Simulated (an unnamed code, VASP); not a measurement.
# Gd: VASP beside the unnamed code

File POSCAR:

```
Gd
1.0
    3.6388794248      0.0000000000      0.0000000000
   -1.8194397124      3.1513620232      0.0000000000
    0.0000000000      0.0000000000      5.9126730142
Gd
2
Direct
    0.3333333333      0.6666666667      0.2500000000
    0.6666666667      0.3333333333      0.7500000000
```

The input INCAR.step1:

```
SYSTEM = Gd
ALGO     = Normal         ! electronic algorithm
EDIFF    = 1E-4           ! SCF threshold, eV
ENCUT    = 520            ! plane-wave cutoff, eV
GGA      = PE             ! functional
ISMEAR   = 0              ! smearing method
ISPIN    = 2              ! spin polarisation
LASPH    = .True.         ! aspherical terms in the spheres
LCHARG   = .False.        ! write CHGCAR
LMAXMIX  = 6              ! l up to which the mixer works
LREAL    = .False.        ! projectors in reciprocal space
LWAVE    = .True.         ! write WAVECAR
MAGMOM   = 8.34 8.34      ! initial moments
NBANDS   = 29             ! bands
NELM     = 150            ! most SCF steps
PREC     = Accurate       ! precision mode
SIGMA    = 0.05           ! smearing width, eV
```

The input INCAR.step2:

```
SYSTEM = Gd
ALGO     = Normal         ! electronic algorithm
EDIFF    = 1E-6           ! SCF threshold, eV
ENCUT    = 520            ! plane-wave cutoff, eV
ISIF     = 2              ! what is computed and relaxed
ISMEAR   = 0              ! smearing method
ISPIN    = 2              ! spin polarisation
ISTART   = 1            
LASPH    = .True.         ! aspherical terms in the spheres
LCHARG   = .False.        ! write CHGCAR
LMAXMIX  = 6              ! l up to which the mixer works
LMIXTAU  = .True.       
LORBIT   = 11             ! projections on sites
LREAL    = .False.        ! projectors in reciprocal space
LWAVE    = .False.        ! write WAVECAR
MAGMOM   = 8.34 8.34      ! initial moments
METAGGA  = R2SCAN         ! meta-GGA
NBANDS   = 29             ! bands
NELM     = 150            ! most SCF steps
PREC     = Accurate       ! precision mode
SIGMA    = 0.05           ! smearing width, eV
```

File KPOINTS:

```
k-points
0
Gamma
  14 14 8
  0 0 0
```

Input for the unnamed code:

```yaml
crystal:
  lattice:
    - [3.6388794248, 0.0, 0.0]
    - [-1.8194397124, 3.1513620232, 0.0]
    - [0.0, 0.0, 5.9126730142]
  atoms:
    - { symbol: Gd, position: [0.3333333333, 0.6666666667, 0.25], spin: 8.34 }
    - { symbol: Gd, position: [0.6666666667, 0.3333333333, 0.75], spin: 8.34 }
basis:
  ecutwfc: 500
  ecutrho_ratio: 4
kpoints:
  mp_grid: { grid: [14, 14, 8] }
  band_path:
    path:
      - [[0.0, 0.0, 0.0], [0.5, 0.0, 0.0], [0.33333333, 0.33333333, 0.0], [0.0, 0.0, 0.0], [0.0, 0.0, 0.5], [0.5, 0.0, 0.5], [0.33333333, 0.33333333, 0.5], [0.0, 0.0, 0.5]]
      - [[0.5, 0.0, 0.5], [0.5, 0.0, 0.0]]
      - [[0.33333333, 0.33333333, 0.5], [0.33333333, 0.33333333, 0.0]]
    npoints: 14
hamiltonian:
  xc: r2scan
scf:
  occupations: { method: gaussian, width: 0.05 }
  n_extra_bands: 25
output:
  forces: true
  stress: true
  eigenvalues: true
  populations: true
  hubbard: { sites: [{ species: Gd, l: f }] }
  dos: { projected: true, de: 0.02, nscf_kmesh: { grid: [21, 21, 12] } }
  bader: true
magnetization:
  spin_polarized: true
checkpoint:
  read: start.run
  write: ck
  compress: false
  write_wavefunctions: false
  write_every: 100000
```

Alike in both runs: task single point; functional r2SCAN; k mesh 14 × 14 × 8; occupations gaussian, width 0.05 eV; collinear spin.

```csv
,VASP,unnamed code
version,VASP 6.6.1,unnamed code
potentials or method,"VASP PAW PBE potentials, release 64 (Gd)","scalar-relativistic, plane waves, PAW"
plane-wave cutoff (eV),520,500
valence electrons in the cell,36,36
```

|  | VASP | unnamed code | unnamed code less VASP |
| --- | --- | --- | --- |
| gap on the k mesh at the Fermi level (eV) | none | none | - |
| pressure (GPa) | -0.1 | 0.0 | +0.07 |
| net moment per atom (μB) | 7.92 | 7.93 | +0.005 |
| size of the moment on the site where the two differ most (μB) | 7.08 | 7.58 | +0.507 |

VASP's potentials were made for PBE, not for r2SCAN. Site moments also hang on the region over which each program counts them. A gap of «none» marks a metal or a gap that the smearing closes. The unnamed code's warnings: stability check not made.

Neither program's run includes spin-orbit coupling.

Run times:

- unnamed code: 49 s of wall time on 4 threads of an Arm Neoverse V2, started by `dft run input.yaml --threads 4 --pin off --max-ram 10240MiB --backend cpu --events-out ev --progress --plain --runs-dir out`.

Each run was timed once on a host shared with other jobs, which can slow it. A run may also have computed things that aren't shown. The unnamed code was a development build.
